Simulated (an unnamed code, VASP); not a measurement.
**Sc4Si: VASP beside the unnamed code**

```
Sc Si
1.0
     4.64590    0.00000    0.00000
     0.00000    4.64590    0.00000
     0.00000    0.00000    4.64590
Sc Si
4 1
Cartesian
  0.0000 0.0000 0.0000
  2.3230 0.0000 0.0000
  0.0000 2.3230 0.0000
  0.0000 0.0000 2.3230
  2.3230 2.3230 2.3230
```

Alike in both runs: task single point; functional PBE; k mesh 4 × 4 × 4; occupations gaussian, width 0.1 eV; no spin polarisation.

```csv
,VASP,unnamed code
version,VASP 6.6.1,unnamed code
potentials or method,"VASP PAW PBE potentials, release 64 (Sc_sv, Si)","scalar-relativistic, plane waves, PAW"
plane-wave cutoff (eV),520,420
valence electrons in the cell,48,48
```

```tsv
	VASP	unnamed code	unnamed code less VASP
gap on the k mesh at the Fermi level (eV)	none	none	-
pressure (GPa)	9.8	9.3	-0.49
```

A gap of «none» marks a metal or a gap that the smearing closes. The functional is the same, so the differences come from potentials, cutoffs and numerics.

Run times:

|  | VASP | unnamed code |
| --- | --- | --- |
| wall time | not given | 2.7 s |
| run on | 1 core | 1 thread |
| processor | Intel Xeon 6975P-C (Granite Rapids) | Intel Xeon Platinum 8488C (Sapphire Rapids) |
| launch command | `mpirun -np 1 vasp_std > vasp.out` | `dft run input.yaml --threads 1 --pin off --max-ram 2048MiB --backend cpu --events-out ev --progress --plain --runs-dir out` |

Each run was timed once on a shared host, so it is rough. A time includes anything else that the run computed. The unnamed code was a development build.
